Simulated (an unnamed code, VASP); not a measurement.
# One calculation of Hf2ZrS6, two programs

```
Zr Hf S
1.0
    -3.17280    5.49528    0.01149
    -6.34520    0.00018   -0.00254
    -3.17128    1.84503    7.03299
Zr Hf S
1 2 6
Cartesian
  -6.3442 3.6697 3.5148
  -3.1713 1.8382 3.5212
  -9.5168 5.5019 3.5266
  -5.2787 1.8279 2.0715
  -8.4754 3.6739 2.0743
  -5.2789 5.5201 2.0803
  -7.4086 1.8248 4.9623
  -4.2181 3.6667 4.9673
  -7.4097 5.5092 4.9704
```

Change from the starting cell: cell x1, atoms moved at random (sigma 0.1 Å) and cell strained at random (1.5 %), then relaxed without symmetry.

Alike in both runs: functional PBE; k mesh 4 × 4 × 4; occupations gaussian, width 0.1 eV; no spin polarisation.

The unnamed code relaxed the structure, and its values are those at the end. VASP's run is a single point on that final structure, the one shown.

|  | VASP | unnamed code |
| --- | --- | --- |
| version | VASP 6.6.1 | unnamed code |
| potentials or method | VASP PAW PBE potentials, release 64 (Zr_sv, Hf_pv, S) | scalar-relativistic, plane waves, PAW |
| plane-wave cutoff (eV) | 520 | 420 |
| valence electrons in the cell | 68 | 100 |

The unnamed code gave:

| Property | Result |
| --- | --- |
| gap on the k mesh at the Fermi level (eV) | 1.21 |
| least direct gap on the mesh (eV) | 1.68 |
| pressure (GPa) | 0.0 |
| rms of the force components (eV/Å) | 0.009 |

Q: What did VASP give for the same quantities?

A: gap on the k mesh at the Fermi level (eV): 1.22; least direct gap on the mesh (eV): 1.68; pressure (GPa): -0.3; rms of the force components (eV/Å): 0.023.

VASP's potentials hold 68 valence electrons a cell and the unnamed code's 100, so a difference there can come from the potentials and not from the codes.

Neither program's run includes spin-orbit coupling.

Cost of the runs:

|  | unnamed code | VASP |
| --- | --- | --- |
| wall time | 267 s | not given |
| run on | 1 thread | 1 core |
| processor | Arm Neoverse V2 | Intel Xeon Platinum 8488C (Sapphire Rapids) |
| launch command | `dft run input.yaml --threads 1 --pin off --max-ram 2560MiB --backend cpu --events-out ev --progress --plain --runs-dir out` | `mpirun -np 1 vasp_std > vasp.out` |

Each time is that of a single run on a shared host, so it is rough. The unnamed code's time covers its whole relaxation, of 5 steps. The unnamed code was a development build. These times show the scale of the cost.
